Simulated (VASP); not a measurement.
B:

```
B
1.0
     1.14517    0.66116    1.47879
    -1.14517    0.66116    1.47879
     0.00000   -1.32232    1.47879
B
1
Direct
  0.00000 0.00000 0.00000
```

- Program: VASP 6.6.1
- Task: relaxation of cell and atoms
- Functional: r2SCAN
- Potentials or basis: VASP PAW PBE potentials, release 64 (B)
- Cutoff: 550 eV
- k mesh: 9 × 9 × 9
- Occupations: gaussian, width 0.1 eV
- Spin: no spin polarisation

At the start: pressure -23.1 GPa; volume 6.72 Å³/atom.

Question: How do energy, volume and symmetry change on relaxing?

Answer: Over 9 steps the energy falls by 213.8 meV/atom and the volume is 6.30 Å³/atom (-6.2 %); space group R-3m (No. 166, to 0.1 Å) before and after.

The path:
```csv
step,energy change (eV),largest force (eV/Å),pressure (GPa),volume (Å³)
1,0.0000,0.0000,-23.11,6.72
2,-0.1782,0.0000,23.52,5.79
3,-0.1885,0.0000,14.57,5.92
4,-0.1885,0.0000,12.19,5.95
5,-0.1887,0.0000,13.19,5.94
6,-0.2079,0.0000,6.08,6.20
7,-0.2094,0.0000,7.33,6.14
8,-0.2125,0.0000,-3.88,6.39
9,-0.2138,0.0000,-0.09,6.30
```

Final structure:
```
B
1.0
     1.17712    0.67961    1.31351
    -1.17712    0.67961    1.31351
     0.00000   -1.35922    1.31351
B
1
Direct
  0.00000 0.00000 0.00000
```

Caveat: the k points lie up to 0.39 Å⁻¹ apart in the final cell, too coarse for converged energies and pressures of a metal; the PAW data sets were made with another functional, which shifts forces and pressure a little.

Time and hardware: the r2SCAN cell relaxation behind this needed 2.8 min on one MPI rank of AMD EPYC 7R13. Command: `mpirun -np 1 vasp_std > vasp.out`. The host was shared, so the time is rough.
